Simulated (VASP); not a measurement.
# Mo5W (Cmmm) in VASP: notebook

Mo5W is run at these levels: PBE; tasks: single point.

Everything below comes from runs of VASP 6.6.1. Logs are shortened: lines on timing, memory, paths and dates and some standing lists are left out, and cuts for length are marked.

## 1. The cell of the first run

Symmetry: Cmmm, No. 65, orthorhombic system. The conventional cell has a = 3.165 Å, b = 4.479 Å, c = 13.426 Å, α = 90.00°, β = 90.00°, γ = 90.00°. Within 3.6 Å of Mo (site symmetry mm2) lie 10 Mo at 2.74 to 3.17 Å and 4 W at 2.75 to 3.17 Å. Mo (site symmetry mm2) has 14 Mo at 2.74 to 3.17 Å within 3.6 Å. Mo (site symmetry mmm) has 14 Mo at 2.74 to 3.17 Å within 3.6 Å. Within 3.6 Å of W (site symmetry mmm) lie 6 W at 2.74 to 3.17 Å and 8 Mo at 2.75 to 3.17 Å.

## 2. Single point, PBE

Input file INCAR:

```
SYSTEM = Mo5W
  ALGO = Fast
  EDIFF = 1E-7
  ENCUT = 520
  GGA = PE
  ISIF = 2
  ISMEAR = 0
  LASPH = .True.
  LCHARG = .False.
  LREAL = .False.
  LWAVE = .False.
  NBANDS = 51
  NELM = 60
  PREC = Accurate
  SIGMA = 0.1
```

Input file KPOINTS:

```
k-points
0
Gamma
  14 14 4
  0 0 0
```

Input file POSCAR:

```
Mo5W
1.0
    1.5825322000     -2.2394753000      0.0000000000
    1.5825322000      2.2394753000      0.0000000000
    0.0000000000      0.0000000000     13.4262106000
Mo W
5 1
Direct
    0.0000000000      0.0000000000      0.8326270000
    0.5000000000      0.5000000000      0.6662410000
    0.0000000000      0.0000000000      0.5000000000
    0.5000000000      0.5000000000      0.3337590000
    0.0000000000      0.0000000000      0.1673730000
    0.5000000000      0.5000000000      0.0000000000
```

Potentials or basis: VASP PAW PBE potentials, release 64 (Mo_sv, W_sv).

Launch:

```sh
$ cat potpaw_PBE.64/Mo_sv/POTCAR potpaw_PBE.64/W_sv/POTCAR > POTCAR
$ mpirun -np 1 vasp_std > vasp.out
```

OUTCAR:

```text
SYSTEM = Mo5W
   EDIFF = 1E-7
   ENCUT = 520
   GGA = PE
   ISIF = 2
   ISMEAR = 0
   LASPH = .True.
   LREAL = .False.
   NELM = 60
   PREC = Accurate

 ion  position               nearest neighbor table
   1  0.000  0.000  0.833-   2 2.74   2 2.74   6 2.75   6 2.75   2 3.16   2 3.16   6 3.17   6 3.17

   2  0.500  0.500  0.666-   3 2.74   3 2.74   1 2.74   1 2.74   3 3.16   3 3.16   1 3.16   1 3.16

   3  0.000  0.000  0.500-   2 2.74   4 2.74   2 2.74   4 2.74   2 3.16   4 3.16   2 3.16   4 3.16

   4  0.500  0.500  0.334-   3 2.74   3 2.74   5 2.74   5 2.74   3 3.16   3 3.16   5 3.16   5 3.16

   5  0.000  0.000  0.167-   4 2.74   4 2.74   6 2.75   6 2.75   4 3.16   4 3.16   6 3.17   6 3.17

   6  0.500  0.500  0.000-   1 2.75   5 2.75   1 2.75   5 2.75   1 3.17   5 3.17   1 3.17   5 3.17

  LATTYP: Found a base centered orthorhombic cell.
 ALAT       =     3.1650644000
 B/A-ratio  =     1.4151214743
 C/A-ratio  =     4.2420023428

  Lattice vectors:

 A1 = (   1.5825322000,  -2.2394753000,   0.0000000000)
 A2 = (   1.5825322000,   2.2394753000,   0.0000000000)
 A3 = (   0.0000000000,   0.0000000000,  13.4262106000)

Analysis of symmetry for initial positions (statically):
=====================================================================
 Subroutine PRICEL returns:
 Original cell was already a primitive cell.

 Routine SETGRP: Setting up the symmetry group for a
 base centered orthorhombic supercell.

 Subroutine GETGRP returns: Found  8 space group operations
 (whereof  8 operations were pure point group operations)
 out of a pool of  8 trial point group operations.

The static configuration has the point symmetry D_2h.

Analysis of symmetry for dynamics (positions and initial velocities):
=====================================================================
 Subroutine PRICEL returns:
 Original cell was already a primitive cell.

 Routine SETGRP: Setting up the symmetry group for a
 base centered orthorhombic supercell.

 Subroutine GETGRP returns: Found  8 space group operations
 (whereof  8 operations were pure point group operations)
 out of a pool of  8 trial point group operations.

The dynamic configuration has the point symmetry D_2h.

 Subroutine INISYM returns: Found  8 space group operations
 (whereof  8 operations are pure point group operations),
 and found     1 'primitive' translations

----------------------------------------------------------------------------------------

                                     Primitive cell

  volume of cell :      95.1661

  direct lattice vectors                    reciprocal lattice vectors
     1.582532200 -2.239475300  0.000000000     0.315949337 -0.223266584  0.000000000
     1.582532200  2.239475300  0.000000000     0.315949337  0.223266584  0.000000000
     0.000000000  0.000000000 13.426210600     0.000000000  0.000000000  0.074481179

  length of vectors
     2.742199443  2.742199443 13.426210600     0.386874594  0.386874594  0.074481179

  position of ions in fractional coordinates (direct lattice)
     0.000000000  0.000000000  0.832627000
     0.500000000  0.500000000  0.666241000
     0.000000000  0.000000000  0.500000000
     0.500000000  0.500000000  0.333759000
     0.000000000  0.000000000  0.167373000
     0.500000000  0.500000000  0.000000000

  ion indices of the primitive-cell ions
   primitive index   ion index
                 1           1
                 2           2
                 3           3
                 4           4
                 5           5
                 6           6

----------------------------------------------------------------------------------------

 KPOINTS: k-points

Automatic generation of k-mesh.
 Grid dimensions read from file:
 generate k-points for:   14   14    4

 Generating k-lattice:

  Cartesian coordinates                     Fractional coordinates (reciprocal lattice)
     0.022567810 -0.015947613  0.000000000     0.071428571  0.000000000  0.000000000
     0.022567810  0.015947613  0.000000000     0.000000000  0.071428571  0.000000000
     0.000000000  0.000000000  0.018620295     0.000000000  0.000000000  0.250000000

  Length of vectors
     0.027633900  0.027633900  0.018620295

  Shift w.r.t. Gamma in fractional coordinates (k-lattice)
     0.000000000  0.000000000  0.000000000

 Subroutine IBZKPT returns following result:
 ===========================================

 Found    171 irreducible k-points:

 Following reciprocal coordinates:
            Coordinates               Weight
  0.000000  0.000000  0.000000      1.000000
  0.071429  0.000000  0.000000      4.000000
  0.142857  0.000000  0.000000      4.000000
  0.214286 -0.000000  0.000000      4.000000
  0.285714  0.000000  0.000000      4.000000
  0.357143  0.000000  0.000000      4.000000
[... 16 lines left out ...]
  0.214286  0.142857  0.000000      4.000000
  0.285714  0.142857  0.000000      4.000000
 [... further k-points ...]
   k-points           NKPTS =    171   k-points in BZ     NKDIM =    171   number of bands    NBANDS=     51
   number of dos      NEDOS =    301   number of ions     NIONS =      6
   total plane-waves  NPLWV =  40000
   dimension x,y,z NGX =    20 NGY =   20 NGZ =  100
   dimension x,y,z NGXF=    40 NGYF=   40 NGZF=  200
   ions per type =               5   1
   NGX,Y,Z   is equivalent  to a cutoff of  12.13, 12.13, 12.38 a.u.
   NGXF,Y,Z  is equivalent  to a cutoff of  24.25, 24.25, 24.76 a.u.
 SYSTEM =  Mo5W
   PREC   = accura    normal or accurate (medium, high low for compatibility)
   ISTART =      0    job   : 0-new  1-cont  2-samecut
   ICHARG =      2    charge: 1-file 2-atom 10-const
   ISPIN  =      1    spin polarized calculation?
   LNONCOLLINEAR =      F non collinear calculations
   LSORBIT =      F    spin-orbit coupling
   LASPH  =      T    aspherical Exc in radial PAW
   ENCUT  =  520.0 eV  38.22 Ry    6.18 a.u.   5.10  5.10 24.96*2*pi/ulx,y,z
   NELM   =     60;   NELMIN=  2; NELMDL= -5     # of ELM steps
   EDIFF  = 0.1E-06   stopping-criterion for ELM
   LREAL  =      F    real-space projection
   EDIFFG = 0.1E-05   stopping-criterion for IOM
   NSW    =      0    number of steps for IOM
   IBRION =     -1    ionic relax: 0-MD 1-quasi-New 2-CG
   NFREE  =      0    steps in history (QN), initial steepest desc. (CG)
   ISIF   =      2    stress and relaxation
   ISYM   =      2    0-nonsym 1-usesym 2-fastsym
   POTIM  = 0.5000    time-step for ionic-motion
   TEBEG  =    0.0;   TEEND  =   0.0 temperature during run
   PSTRESS=    0.0 pullay stress
   NELECT =      84.0000    total number of electrons
   NUPDOWN=      -1.0000    fix difference up-down
   EMIN   =  10.00;   EMAX   =-10.00  energy-range for DOS
   EFERMI =   0.00;   METHOD = LEGACY
   ISMEAR =     0;   SIGMA  =   0.10  broadening in eV -4-tet -1-fermi 0-gaus
   EFERMI_NEDOS =   21; number of points for ismear=-14 and -15
   IALGO  =     68    algorithm
   IMIX   =      4    mixing-type and parameters
     AMIX     =   0.40;   BMIX     =  1.00
     AMIX_MAG =   1.60;   BMIX_MAG =  1.00
  volume/ion in A,a.u.               =      15.86       107.04
  Fermi-wavevector in a.u.,A,eV,Ry     =   1.570389  2.967604 33.553609  2.466121
  Thomas-Fermi vector in A             =   2.672129
   LORBIT       =      0    0 simple, 1 ext, 2 COOP (PROOUT), +10 PAW based schemes
   GGA     = PE    functional components
   LHFCALC =     F    Hartree Fock is set to
   AEXX    =    0.0000 exact exchange contribution
   IVDW    =     0    specifies the selected vdW correction
   LEPSILON=     F    determine dielectric tensor
   LRPA    =     F    only Hartree local field effects (RPA)
 non-spin polarized calculation
 RMM-DIIS sequential band-by-band and
 Gauss-broadening in eV      SIGMA  =   0.10
  energy-cutoff  :      520.00
  volume of cell :       95.17
 maximum number of plane-waves:      2596
   NGX = 11   NGY = 11   NGZ = 49

 number of electron      83.9999990 magnetization

 Free energy of the ion-electron system (eV)
  ---------------------------------------------------
  ext. energy  EPLUGINS =         0.00000000
  ---------------------------------------------------
  free energy    TOTEN  =       -67.61848239 eV

  energy without entropy =      -67.59522575  energy(sigma->0) =      -67.60685407

 E-fermi :  12.2555     XC(G=0): -13.3653

 val. band max:       12.2546631818   @ k =   0.3571   0.2143   0.2500
 cond. band min:      12.2556081843   @ k =   0.3571   0.2143   0.0000
 fundamental gap:      0.0009450025
 Fermi energy:        12.2555327690

 k-point     1 :       0.0000    0.0000    0.0000
  band No.  band energies     occupation
      1     -61.9210      2.00000
      2     -49.0674      2.00000
      3     -49.0238      2.00000
      4     -48.9621      2.00000
      5     -48.8969      2.00000
      6     -48.8470      2.00000
[... 43 lines left out ...]
     50      13.8454      0.00000
     51      13.8704      0.00000

 k-point     2 :       0.0714    0.0000    0.0000
  band No.  band energies     occupation
      1     -61.9177      2.00000
      2     -49.0587      2.00000
      3     -49.0161      2.00000
      4     -48.9559      2.00000
      5     -48.8923      2.00000
      6     -48.8436      2.00000
[... 43 lines left out ...]
     50      13.7374      0.00000
     51      13.8429      0.00000

 k-point     3 :       0.1429    0.0000    0.0000
  band No.  band energies     occupation
      1     -61.9084      2.00000
      2     -49.0336      2.00000
      3     -48.9943      2.00000
      4     -48.9387      2.00000
      5     -48.8796      2.00000
      6     -48.8344      2.00000
[... 43 lines left out ...]
     50      13.4462      0.00000
     51      13.7770      0.00000
[... 1027 lines left out ...]
 k-point    23 :       0.2143    0.1429    0.0000
  band No.  band energies     occupation
      1     -61.8803      2.00000
      2     -48.9392      2.00000
      3     -48.9171      2.00000
      4     -48.8856      2.00000
      5     -48.8504      2.00000
      6     -48.8237      2.00000
[... 43 lines left out ...]
     50      14.4123      0.00000
     51      14.4701      0.00000

 k-point    24 :       0.2857    0.1429    0.0000
  band No.  band energies     occupation
      1     -61.8662      2.00000
      2     -48.8920      2.00000
      3     -48.8788      2.00000
      4     -48.8592      2.00000
      5     -48.8359      2.00000
      6     -48.8184      2.00000
[... 43 lines left out ...]
     50      14.5244      0.00000
     51      14.6444      0.00000

 [... further k-points ...]
[... 5 lines left out ...]
  --------------------------------------------------------------------------------------
  -------------------------------------------------------------------------------------
  Total        0.2795437      0.3068923      0.2946962     -0.0000000      0.0000000      0.0000000
  in kB        4.7062831      5.1667129      4.9613842     -0.0000000      0.0000000      0.0000000
  external PRESSURE =       4.9447934 kB  Pullay stress =       0.0000000 kB

 VOLUME and BASIS-vectors are now :
 -----------------------------------------------------------------------------
  energy-cutoff  :      520.00
  volume of cell :       95.17
      direct lattice vectors                 reciprocal lattice vectors
     1.582532200 -2.239475300  0.000000000     0.315949337 -0.223266584  0.000000000
     1.582532200  2.239475300  0.000000000     0.315949337  0.223266584  0.000000000
     0.000000000  0.000000000 13.426210600     0.000000000  0.000000000  0.074481179

 POSITION                                       TOTAL-FORCE (eV/Angst)
 -----------------------------------------------------------------------------------
      0.00000      0.00000     11.17903         0.000000     -0.000000     -0.001179
      1.58253      0.00000      8.94509         0.000000     -0.000000      0.001716
      0.00000      0.00000      6.71311         0.000000     -0.000000      0.000000
      1.58253      0.00000      4.48112        -0.000000     -0.000000     -0.001716
      0.00000      0.00000      2.24719        -0.000000     -0.000000      0.001179
      1.58253      0.00000      0.00000         0.000000      0.000000      0.000000
 -----------------------------------------------------------------------------------
    total drift:                                0.000000      0.000000      0.000000

  FREE ENERGIE OF THE ION-ELECTRON SYSTEM (eV)
  ---------------------------------------------------
  free  energy   TOTEN  =       -67.6184823871 eV

  energy  without entropy=      -67.5952257471  energy(sigma->0) =      -67.60685407
```

Wall time 16 min (1 thread of Intel Xeon Platinum 8488C (Sapphire Rapids), shared host); peak memory 0.66 GiB.

What came out:

| Property | Result |
| --- | --- |
| Free energy | -67.6185 eV |
| Pressure | 0.5 GPa |
| Band gap on the k mesh | zero (bands 42 and 43 overlap by 2.43 eV) |

Levels at points of the mesh, in eV from the Fermi level:
```csv
k point,band 39,band 40,band 41,band 42,band 43,band 44,band 45,band 46
"(0.00, 0.00, 0.00)",-1.38,-1.37,-0.94,-0.85,-0.32,-0.18,1.00,1.09
"(0.50, 0.00, 0.00)",0.16,0.32,0.40,0.47,1.20,1.31,1.52,1.53
"(0.50, 0.50, 0.00)",0.27,0.31,0.93,1.12,1.36,1.37,1.50,1.70
"(0.00, 0.00, 0.50)",-1.42,-1.39,-1.14,-1.04,0.40,0.59,0.95,1.03
"(0.50, 0.00, 0.50)",-1.05,-0.97,1.29,1.31,1.35,1.36,1.44,1.49
"(0.50, 0.50, 0.50)",-0.26,-0.07,0.20,0.25,1.13,1.21,2.82,2.99
```

Caveat: spin-orbit coupling is left out, which moves the levels of the heavy elements.

## 3. Single point, PBE

Input file INCAR:

```
ALGO = Fast
EDIFF = 1E-6
ENCUT = 520
GGA = PE
ISIF = 2
ISMEAR = 0
LASPH = True
LCHARG = False
LREAL = False
LWAVE = False
NBANDS = 51
NELM = 100
PREC = Accurate
SIGMA = 0.1
```

Input file KPOINTS:

```
k-points
0
Gamma
  14 14 4
```

POSCAR is that of step 2.

Potentials or basis: VASP PAW PBE potentials, release 64 (Mo_sv, W_sv).

Launch:

```sh
$ cat potpaw_PBE.64/Mo_sv/POTCAR potpaw_PBE.64/W_sv/POTCAR > POTCAR
$ mpirun -np 1 vasp_std > vasp.out
```

OUTCAR:

```text
EDIFF = 1E-6
   ENCUT = 520
   GGA = PE
   ISIF = 2
   ISMEAR = 0
   LASPH = True
   LREAL = False
   NELM = 100
   PREC = Accurate

 ion  position               nearest neighbor table
   1  0.000  0.000  0.833-   2 2.74   2 2.74   6 2.75   6 2.75   2 3.16   2 3.16   6 3.17   6 3.17

   2  0.500  0.500  0.666-   3 2.74   3 2.74   1 2.74   1 2.74   3 3.16   3 3.16   1 3.16   1 3.16

[... 1511 lines left out ...]
  --------------------------------------------------------------------------------------
  -------------------------------------------------------------------------------------
  Total        0.2802838      0.3074503      0.2959266      0.0000000      0.0000000      0.0000000
  in kB        4.7187419      5.1761063      4.9820991      0.0000000      0.0000000      0.0000000
  external PRESSURE =       4.9589825 kB  Pullay stress =       0.0000000 kB

 VOLUME and BASIS-vectors are now :
 -----------------------------------------------------------------------------
  energy-cutoff  :      520.00
  volume of cell :       95.17
      direct lattice vectors                 reciprocal lattice vectors
     1.582532200 -2.239475300  0.000000000     0.315949337 -0.223266584  0.000000000
     1.582532200  2.239475300  0.000000000     0.315949337  0.223266584  0.000000000
     0.000000000  0.000000000 13.426210600     0.000000000  0.000000000  0.074481179

 POSITION                                       TOTAL-FORCE (eV/Angst)
 -----------------------------------------------------------------------------------
      0.00000      0.00000     11.17903         0.000000     -0.000000     -0.001160
      1.58253      0.00000      8.94509         0.000000     -0.000000      0.001720
      0.00000      0.00000      6.71311         0.000000     -0.000000      0.000000
      1.58253      0.00000      4.48112        -0.000000     -0.000000     -0.001720
      0.00000      0.00000      2.24719         0.000000     -0.000000      0.001160
      1.58253      0.00000      0.00000         0.000000      0.000000      0.000000
 -----------------------------------------------------------------------------------
    total drift:                                0.000000      0.000000      0.000000

  FREE ENERGIE OF THE ION-ELECTRON SYSTEM (eV)
  ---------------------------------------------------
  free  energy   TOTEN  =       -67.6184813791 eV

  energy  without entropy=      -67.5952250312  energy(sigma->0) =      -67.60685321
```

OSZICAR:

```text
N       E                     dE             d eps       ncg     rms          rms(c)
DAV:   1     0.113570199636E+04    0.11357E+04   -0.51846E+04 17466   0.179E+03
DAV:   2    -0.138430897114E+02   -0.11495E+04   -0.11226E+04 18786   0.575E+02
DAV:   3    -0.703549644099E+02   -0.56512E+02   -0.54629E+02 22490   0.122E+02
DAV:   4    -0.715859066724E+02   -0.12309E+01   -0.12147E+01 20982   0.162E+01
DAV:   5    -0.716179297593E+02   -0.32023E-01   -0.31878E-01 22090   0.226E+00    0.379E+01
RMM:   6    -0.681368948356E+02    0.34810E+01   -0.67968E+00 17755   0.139E+01    0.126E+01
RMM:   7    -0.679394025237E+02    0.19749E+00   -0.40739E+00 19667   0.860E+00    0.386E+00
RMM:   8    -0.676555911666E+02    0.28381E+00   -0.69263E-01 21963   0.282E+00    0.246E+00
RMM:   9    -0.676298290336E+02    0.25762E-01   -0.15667E-01 23126   0.159E+00    0.981E-01
RMM:  10    -0.676180081489E+02    0.11821E-01   -0.46039E-02 21951   0.821E-01    0.353E-01
RMM:  11    -0.676182876302E+02   -0.27948E-03   -0.16407E-02 24238   0.420E-01    0.158E-01
RMM:  12    -0.676183711980E+02   -0.83568E-04   -0.38417E-03 24474   0.204E-01    0.915E-02
RMM:  13    -0.676184443952E+02   -0.73197E-04   -0.98316E-04 24606   0.101E-01    0.227E-02
RMM:  14    -0.676184727089E+02   -0.28314E-04   -0.31229E-04 25649   0.487E-02    0.110E-02
RMM:  15    -0.676184751980E+02   -0.24892E-05   -0.82185E-05 22326   0.221E-02    0.436E-03
RMM:  16    -0.676184790768E+02   -0.38788E-05   -0.38861E-05 17093   0.111E-02    0.132E-03
RMM:  17    -0.676184804028E+02   -0.13260E-05   -0.15522E-05 14469   0.529E-03    0.472E-04
RMM:  18    -0.676184813791E+02   -0.97622E-06   -0.85369E-06 13130   0.302E-03
   1 F= -.67618481E+02 E0= -.67606853E+02  d E =-.232563E-01
```

Run time: 25 min. Hardware: 1 thread of Intel Xeon 8481C, shared host; peak memory 0.66 GiB.

What came out:

```yaml
Free_energy: -67.6185 eV
Pressure: 0.5 GPa
Band_gap_on_the_k_mesh: zero (bands 42 and 43 overlap by 2.43 eV)
```

Caveat: spin-orbit coupling is left out, which moves the levels of the heavy elements.
